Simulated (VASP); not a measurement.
A run of VASP 6.6.1:

File POSCAR:

```
Ca
1.0
    3.9070577562      0.0000000000      0.0000000000
   -1.9535288781      3.3836112709      0.0000000000
    0.0000000000      0.0000000000     32.7604000000
Ca
5
Direct
    0.8333333330      0.1666666670      0.3052466212
    0.1666666670      0.8333333330      0.4026233103
    0.5000000000      0.5000000000      0.5000000000
    0.8333333330      0.1666666670      0.5973766897
    0.1666666670      0.8333333330      0.6947533788
```

Contents of INCAR.step1:

```
  ALGO = Normal
  DIPOL = 0.5 0.5 0.500
  EDIFF = 1E-7
  ENCUT = 520
  GGA = PE
  IDIPOL = 3
  ISIF = 2
  ISMEAR = -1
  LASPH = T
  LCHARG = T
  LDIPOL = T
  LREAL = F
  LWAVE = F
  NBANDS = 33
  NELM = 100
  PREC = Accurate
  SIGMA = 0.1
```

KPOINTS.step1

```
k-points
0
Gamma
  11 11 1
```

Contents of INCAR.step2:

```
  ALGO = Normal
  DIPOL = 0.5 0.5 0.500
  EDIFF = 1E-7
  ENCUT = 520
  GGA = PE
  ICHARG = 11
  IDIPOL = 3
  ISIF = 2
  ISMEAR = -5
  LASPH = T
  LCHARG = F
  LDIPOL = T
  LORBIT = 11
  LREAL = F
  LWAVE = F
  NEDOS = 1001
  NELM = 100
  PREC = Accurate
  SIGMA = 0.1
```

The input KPOINTS.step2:

```
k-points
0
Gamma
  17 17 1
```

Potentials or basis: VASP PAW PBE potentials, release 64 (Ca_sv).

Run with:

```console
$ cat potpaw_PBE.64/Ca_sv/POTCAR > POTCAR
$ cp INCAR.step1 INCAR
$ cp KPOINTS.step1 KPOINTS
$ mpirun -np 1 vasp_std > vasp.out
$ cp INCAR.step2 INCAR
$ cp KPOINTS.step2 KPOINTS
$ mpirun -np 1 vasp_std > vasp.out
```

Hardware: 1 thread of Intel Xeon 8259CL (shared host).

Estimate the wall time of this run.

It took 18 min on 1 thread of Intel Xeon 8259CL, on a shared host, peak memory 0.65 GiB. Counts: k points 33.
